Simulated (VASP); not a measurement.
Input of a VASP 6.6.1 run:

The input INCAR:

```
  PREC = Accurate
  ENCUT = 520
  EDIFF = 1E-6
  ISMEAR = 0
  SIGMA = 0.1
  LREAL = F
  LASPH = T
  NELM = 60
  ALGO = Normal
  ISIF = 2
  LWAVE = F
  LCHARG = F
  GGA = PE
  NBANDS = 66
```

File KPOINTS:

```
Automatic mesh
0
Gamma
  2 2 2
```

POSCAR

```
Cd3SeS2
1.0
    0.0030533558     -0.0004171770     -6.9242010323
    0.0016127714      7.3791991664      0.0004384440
    6.3851347472     -3.6881481445     -0.0029878997
Cd Se S
6 2 4
Direct
    0.8702354233      0.1661456159      0.6563089108
    0.3705530762      0.8342212368      0.3437709842
    0.3862968530      0.1780570060      0.0003941651
    0.8864490211      0.8219331813      1.0001290979
    0.8706059295      0.5097766080      0.3437235952
    0.3705109518      0.4899969147      0.6559928876
    0.9993716153      0.1691633790     -0.0000566171
    0.4993664063      0.8304724419     -0.0002981870
    0.4990071586      0.1670981757      0.6632609057
    0.9991789105      0.8330141984      0.3369457158
    0.4992187872      0.5040711296      0.3366811725
    0.9992058675      0.4960501127      0.6631473692
```

Potentials or basis: VASP PAW PBE potentials, release 64 (Cd, Se, S).

Command:

```sh
$ cat potpaw_PBE.64/Cd/POTCAR potpaw_PBE.64/Se/POTCAR potpaw_PBE.64/S/POTCAR > POTCAR
$ mpirun -np 1 vasp_std > vasp.out
```

Task: What does it give for the largest force?

Result: 0.019 eV/Å.

Task: What does it give for the band gap on the k mesh?

Result: 0.91 eV.

Task: Estimate the pressure.

Result: 0.3 GPa.

Forces on the atoms (eV/Å):
```
Cd   0.008  0.000 -0.006
Cd  -0.007 -0.004  0.000
Cd  -0.004 -0.014  0.007
Cd  -0.002  0.016  0.011
Cd  -0.008  0.001 -0.002
Cd   0.010  0.001 -0.002
Se   0.000 -0.001 -0.003
Se   0.000  0.005 -0.009
S   -0.001  0.004  0.000
S    0.001 -0.006  0.001
S    0.002  0.002  0.000
S    0.000 -0.005  0.003
```

Caveat: the k points lie up to 0.49 Å⁻¹ apart.

Run time: the PBE single point behind this (12 atoms in its input) took 2.9 min (wall time) on one MPI rank of AMD EPYC 9R45 (Zen 5). The host was shared with other jobs.
